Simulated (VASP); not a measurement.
Wanted: the native input for a VASP 6.6.1 run.

| Property | Result |
| --- | --- |
| Task | electric field gradients |
| Functional | PBE |
| Potentials or basis | VASP PAW PBE potentials, release 64 (Cu) |
| Cutoff | 520 eV |
| k mesh | 20 × 20 × 20 |
| Occupations | fermi-dirac, width 0.03 eV |
| Spin | no spin polarisation |
| Dipole correction | no |
| Further INCAR settings | ALGO = Normal; EDIFF = 1e-08; NBANDS = 12 |

The structure of Cu lies in POSCAR:

```
Cu
1.0
    0.0000000000      1.8387671158      1.8387671158
    1.8387671158      0.0000000000      1.8387671158
    1.8387671158      1.8387671158      0.0000000000
Cu
1
Direct
    0.0000000000      0.0000000000      0.0000000000
```

These files were run (other wordings do the same):

INCAR

```
SYSTEM = Cu
PREC = Accurate ; ENCUT = 520
EDIFF = 1E-8 ; ISMEAR = -1
SIGMA = 0.03 ; LREAL = .False.
LASPH = .True. ; NELM = 60
ALGO = Normal ; ISIF = 2
LWAVE = .False. ; LCHARG = .False.
GGA = PE ; LEFG = .True.
NBANDS = 12
```

KPOINTS

```
regular mesh
0
Gamma
  20 20 20
  0 0 0
```

Potentials or basis: VASP PAW PBE potentials, release 64 (Cu).

Run with:

```console
$ cat potpaw_PBE.64/Cu/POTCAR > POTCAR
$ mpirun -np 1 vasp_std > vasp.out
```

Results of the run:

```yaml
Pressure: -4.5 GPa
Band_gap_on_the_k_mesh: zero (an odd number of electrons rules out a gap without spin polarisation)
Largest_electric_field_gradient_by_atom: zero within the noise of the run
```

Caveat: the cell stands under tension.

It took 52 s on 1 thread of Intel Xeon 8259CL, on a shared host, peak memory 0.15 GiB.
